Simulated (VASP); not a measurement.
# PtSe2 in VASP: a series of runs, part 2 of 2

VASP 6.6.1. The steps go on from the part before.

## Step 3: Single point, PBE+D3(BJ)

The input, INCAR:

```
  ALGO = Normal
  DIPOL = 0.5 0.5 0.500
  EDIFF = 1E-6
  ENCUT = 400
  GGA = PE
  GGA_COMPAT = F
  IDIPOL = 3
  ISIF = 2
  ISMEAR = 0
  IVDW = 12
  LASPH = T
  LCHARG = T
  LDIPOL = T
  LELF = T
  LREAL = F
  LVACPOTAV = T
  LVHAR = T
  LWAVE = F
  NBANDS = 18
  NELM = 120
  NELMDL = -8
  PREC = Accurate
  SIGMA = 0.02
```

The input, KPOINTS:

```
k-points
0
Gamma
  9 9 1
```

The input, POSCAR:

```
PtSe2
1.0
    3.5830000000      0.0000000000      0.0000000000
   -1.7915000000      3.1029690218      0.0000000000
    0.0000000000      0.0000000000     32.0000000000
Pt Se
1 2
Direct
    0.0000000000      0.0000000000      0.5000000000
    0.3333333333      0.6666666667      0.5423125000
    0.6666666667      0.3333333333      0.4576875000
```

Potentials or basis: VASP PAW PBE potentials, release 64 (Pt, Se).

Launch:

```bash
> cat potpaw_PBE.64/Pt/POTCAR potpaw_PBE.64/Se/POTCAR > POTCAR
> mpirun -np 1 vasp_std > vasp.out
```

OUTCAR:

```text
EDIFF = 1E-6
   ENCUT = 400
   GGA = PE
   ISIF = 2
   ISMEAR = 0
   IVDW = 12
   LASPH = T
   LREAL = F
   NELM = 120
   NELMDL = -8
   PREC = Accurate
 IVDW          = 12

 ion  position               nearest neighbor table
   1  0.000  0.000  0.500-   2 2.47   3 2.47   3 2.47   2 2.47   3 2.47   2 2.47
   2  0.333  0.667  0.542-   1 2.47   1 2.47   1 2.47
   3  0.667  0.333  0.458-   1 2.47   1 2.47   1 2.47

  LATTYP: Found a hexagonal cell.
 ALAT       =     3.5830000000
 C/A-ratio  =     8.9310633547

  Lattice vectors:

 A1 = (   3.5830000000,   0.0000000000,   0.0000000000)
 A2 = (  -1.7915000000,   3.1029690218,   0.0000000000)
 A3 = (   0.0000000000,   0.0000000000,  32.0000000000)

Analysis of symmetry for initial positions (statically):
=====================================================================
 Subroutine PRICEL returns:
 Original cell was already a primitive cell.

 Routine SETGRP: Setting up the symmetry group for a
 hexagonal supercell.

 Subroutine GETGRP returns: Found 12 space group operations
 (whereof 12 operations were pure point group operations)
 out of a pool of 24 trial point group operations.

The static configuration has the point symmetry D_3d.

Analysis of symmetry for dynamics (positions and initial velocities):
=====================================================================
 Subroutine PRICEL returns:
 Original cell was already a primitive cell.

 Routine SETGRP: Setting up the symmetry group for a
 hexagonal supercell.

 Subroutine GETGRP returns: Found 12 space group operations
 (whereof 12 operations were pure point group operations)
 out of a pool of 24 trial point group operations.

The dynamic configuration has the point symmetry D_3d.

 Subroutine INISYM returns: Found 12 space group operations
 (whereof 12 operations are pure point group operations),
 and found     1 'primitive' translations

[... 107 lines left out ...]
   LORBIT       =      0    0 simple, 1 ext, 2 COOP (PROOUT), +10 PAW based schemes
   GGA     = PE    functional components
   LHFCALC =     F    Hartree Fock is set to
   AEXX    =    0.0000 exact exchange contribution
   IVDW    =    12    specifies the selected vdW correction
   LEPSILON=     F    determine dielectric tensor
   LRPA    =     F    only Hartree local field effects (RPA)
 non-spin polarized calculation
 Gauss-broadening in eV      SIGMA  =   0.02
  energy-cutoff  :      400.00
  volume of cell :      355.77
 maximum number of plane-waves:      6494
 NGX is ok and might be reduce to    24
   NGX = 11   NGY = 11   NGZ =105

 dipolmoment           0.000000      0.000000      0.000000 electrons x Angstroem

 number of electron      21.9999998 magnetization

 dipolmoment           0.000000      0.000000     -0.000000 electrons x Angstroem

 Free energy of the ion-electron system (eV)
  ---------------------------------------------------
  ext. energy  EPLUGINS =         0.00000000
  ---------------------------------------------------
  free energy    TOTEN  =       -14.12399134 eV

  energy without entropy =      -14.12399134  energy(sigma->0) =      -14.12399134

 E-fermi :  -3.4135     XC(G=0):  -2.2199

 val. band max:       -3.5229376304   @ k =   0.1111   0.0000   0.0000
 cond. band min:      -2.2566256114   @ k =   0.2222   0.2222   0.0000
 fundamental gap:      1.2663120191
 Fermi energy:        -3.4135491588

 k-point     1 :       0.0000    0.0000    0.0000
  band No.  band energies     occupation
      1     -18.1252      2.00000
      2     -16.2817      2.00000
      3      -9.3206      2.00000
      4      -9.0120      2.00000
      5      -9.0120      2.00000
      6      -6.8022      2.00000
[... 229 lines left out ...]
      5      -8.9946      2.00000
      6      -7.4003      2.00000
[... 10 lines left out ...]
     17       5.1981      0.00000
     18       5.8124      0.00000

------------------------ aborting loop because EDIFF is reached ----------------------------------------

 Edisp (eV)   -0.95591

 E8    (eV) :    -0.4386

  FORCE on cell =-STRESS in cart. coord.  units (eV):
  Direction    XX          YY          ZZ          XY          YZ          ZX
  --------------------------------------------------------------------------------------
  -------------------------------------------------------------------------------------
  Total       3.52942     3.52942     1.49048     0.00000     0.00000     0.00000
  in kB      15.89425    15.89425     6.71216     0.00000     0.00000     0.00000
  external pressure =       12.83 kB  Pullay stress =        0.00 kB

 VOLUME and BASIS-vectors are now :
 -----------------------------------------------------------------------------
  energy-cutoff  :      400.00
  volume of cell :      355.77
      direct lattice vectors                 reciprocal lattice vectors
     3.583000000  0.000000000  0.000000000     0.279095730  0.161135995  0.000000000
    -1.791500000  3.102969022  0.000000000     0.000000000  0.322271989  0.000000000
     0.000000000  0.000000000 32.000000000     0.000000000  0.000000000  0.031250000

 POSITION                                       TOTAL-FORCE (eV/Angst)
 -----------------------------------------------------------------------------------
      0.00000      0.00000     16.00000         0.000000      0.000000      0.000000
     -0.00000      2.06865     17.35400         0.000000     -0.000000      0.559471
      1.79150      1.03432     14.64600        -0.000000      0.000000     -0.559471
 -----------------------------------------------------------------------------------
    total drift:                                0.000000      0.000000     -0.000000

  FREE ENERGIE OF THE ION-ELECTRON SYSTEM (eV)
  ---------------------------------------------------
  free  energy   TOTEN  =       -15.0798977537 eV

  energy  without entropy=      -15.0798977537  energy(sigma->0) =      -15.07989775

 vacuum level on the upper side and lower side of the slab         1.898         1.898
```

OSZICAR:

```text
N       E                     dE             d eps       ncg     rms          rms(c)
DAV:   1     0.165595719548E+03    0.16560E+03   -0.60589E+03   432   0.699E+02
DAV:   2     0.333941852692E+01   -0.16226E+03   -0.14871E+03   706   0.141E+02
DAV:   3    -0.146914541115E+02   -0.18031E+02   -0.17870E+02   548   0.622E+01
[... 16 lines left out ...]
DAV:  20    -0.141239702666E+02   -0.23805E-04   -0.60335E-06   528   0.115E-02    0.367E-03
DAV:  21    -0.141239801245E+02   -0.98579E-05   -0.28077E-07   446   0.308E-03    0.376E-03
DAV:  22    -0.141239846139E+02   -0.44894E-05   -0.44533E-08   436   0.101E-03    0.232E-03
DAV:  23    -0.141239904252E+02   -0.58113E-05   -0.15446E-07   406   0.866E-04    0.245E-03
DAV:  24    -0.141239913391E+02   -0.91394E-06   -0.10947E-08   458   0.587E-04
   1 F= -.15079898E+02 E0= -.15079898E+02  d E =-.950454E-16
```

It took 97 s on 1 thread of Intel Xeon 8481C, shared host; peak memory 0.35 GiB.

Results:

* Free energy: -15.0799 eV
* Largest force: 0.559 eV/Å
* Band gap on the k mesh: 1.27 eV (least direct gap 1.51 eV)
* Dispersion energy per atom: -0.319 eV

Forces on the atoms (eV/Å):
```
Pt   0.000  0.000  0.000
Se   0.000  0.000  0.559
Se   0.000  0.000 -0.559
```

Caveat: spin-orbit coupling is left out, which moves the levels of the heavy elements.
